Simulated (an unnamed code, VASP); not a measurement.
Si48H20CO: VASP beside the unnamed code

```
Si H O C
1.0
     7.68059    7.68059    0.00000
    -7.68059    7.68059    0.00000
     0.00000    0.00000   23.42765
Si H O C
48 20 1 1
Direct
  0.68707 0.31270 0.40935
  0.81514 0.68417 0.40944
  0.04410 0.95689 0.43523
  0.31588 0.18525 0.40938
  0.96207 0.54015 0.43869
  0.19802 0.80211 0.42303
  0.45946 0.03752 0.43889
  0.54129 0.45870 0.43901
  0.87580 0.38943 0.37707
  0.88720 0.87399 0.37699
  0.12634 0.11335 0.37659
  0.38893 0.37543 0.37724
  0.11362 0.62834 0.37746
  0.37126 0.88681 0.37697
  0.61054 0.12382 0.37735
  0.62471 0.61124 0.37726
  0.99989 0.25064 0.32420
  0.00241 0.74961 0.31257
  0.25018 0.99794 0.31218
  0.49971 0.24969 0.31210
  0.24959 0.50051 0.32490
  0.49954 0.75057 0.32487
  0.74960 0.00001 0.32438
  0.74992 0.50031 0.31204
  0.87319 0.12673 0.26469
  0.87714 0.62460 0.25676
  0.12365 0.87619 0.25586
  0.37550 0.12294 0.25656
  0.12700 0.37358 0.26463
  0.37342 0.62667 0.26493
  0.62664 0.87302 0.26468
  0.62334 0.37640 0.25623
  0.75113 0.24883 0.20242
  0.74907 0.75112 0.20253
  0.99594 0.00399 0.20257
  0.24887 0.25109 0.20249
  0.00376 0.49657 0.20280
  0.25150 0.74851 0.20235
  0.50359 0.99615 0.20277
  0.49588 0.50406 0.20268
  0.87500 0.37500 0.14551
  0.87500 0.87500 0.14551
  0.12500 0.12500 0.14551
  0.37500 0.37500 0.14551
  0.12500 0.62500 0.14551
  0.37500 0.87500 0.14551
  0.62500 0.12500 0.14551
  0.62500 0.62500 0.14551
  0.95163 0.29837 0.10671
  0.79837 0.45163 0.10671
  0.95163 0.79837 0.10671
  0.79837 0.95163 0.10671
  0.20163 0.04837 0.10671
  0.04837 0.20163 0.10671
  0.45163 0.29837 0.10671
  0.29837 0.45163 0.10671
  0.20163 0.54837 0.10671
  0.04837 0.70163 0.10671
  0.45163 0.79837 0.10671
  0.29837 0.95163 0.10671
  0.70163 0.04837 0.10671
  0.54837 0.20163 0.10671
  0.70163 0.54837 0.10671
  0.54837 0.70163 0.10671
  0.10545 0.91473 0.50347
  0.41914 0.75544 0.49953
  0.34135 0.61830 0.49085
  0.34361 0.68850 0.55789
  0.23304 0.76781 0.49666
  0.34147 0.70436 0.51216
```

Alike in both runs: task single point; functional PBE; dispersion D3(BJ); k mesh 1 × 1 × 1; occupations gaussian, width 0.03 eV; no spin polarisation.

|  | VASP | unnamed code |
| --- | --- | --- |
| version | VASP 6.6.1 | unnamed code |
| potentials or method | VASP PAW PBE potentials, release 64 (Si, H, O, C) | scalar-relativistic, plane waves, PAW |
| plane-wave cutoff (eV) | 520 | 420 |
| valence electrons in the cell | 222 | 222 |

The unnamed code gave:

```
rms of the force components (eV/Å) : 0.346
```

Problem. What did VASP give for the same quantities?

Solution. rms of the force components (eV/Å): 0.347.

The unnamed code's warnings: dispersion switch in reach.

Run times:

- unnamed code: 2 s of wall time on 1 NVIDIA H100 GPU, with 4 threads of an AMD EPYC 7R13 (Zen 3).

Each time is that of a single run on a host shared with other jobs, which can slow it. A run may also have computed things that aren't shown. The unnamed code was a development build. These times show the scale of the cost.
